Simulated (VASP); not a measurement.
Runs of VASP 6.6.1 on Sn. The structure is that of space group Fd-3m (No. 227), or close to it. The cells are those of the table. This isn't the form of Sn at room conditions, which is tetragonal (white tin).

```tsv
level	potentials or basis	cell	k mesh	gap on the mesh (eV)	pressure (GPa)
PBE	VASP PAW PBE potentials, release 64 (Sn_d)	a = 4.737 Å, angles 60.0°, 2 atoms	12 × 12 × 12	none	-0.7
PBE	VASP PAW PBE potentials, release 64 (Sn_d)	a = 4.590 Å, angles 60.0°, 2 atoms	6 × 6 × 6	none	3.2
LDA	VASP PAW LDA potentials, release 64 (Sn_d)	a = 4.499 Å, angles 60.0°, 2 atoms	12 × 12 × 12	none	2.7
LDA	VASP PAW LDA potentials, release 64 (Sn_d)	a = 4.663 Å, angles 60.0°, 2 atoms	12 × 12 × 12	none	(a)
PBE	VASP PAW PBE potentials, release 64 (Sn_d)	a = 4.698 Å, angles 60.0°, 2 atoms	12 × 12 × 12	none	(b)
```

Alike in all rows: no spin polarisation.

**Question.** Fill in the values left out.

**Answer.** (a) -2.2; (b) 0.2.

Caveats: spin-orbit coupling is left out, which moves the levels of the heavy elements; the cell stands under pressure (at least some runs).

A k mesh can miss the band edges, and the runs leave out spin-orbit coupling on Sn.

A gap of «none» marks levels without a gap at the run's occupations.

Wall times with 2 atoms in the input: LDA single point (2 runs), 2.1 min each; PBE single point (3 runs), 40 s to 2.5 min each. They ran on one MPI rank of Intel Xeon 8259CL. Launch command: `mpirun -np 1 vasp_std > vasp.out`. The times give a sense of scale, and aren't a controlled comparison. The hosts were shared, so the times are rough.
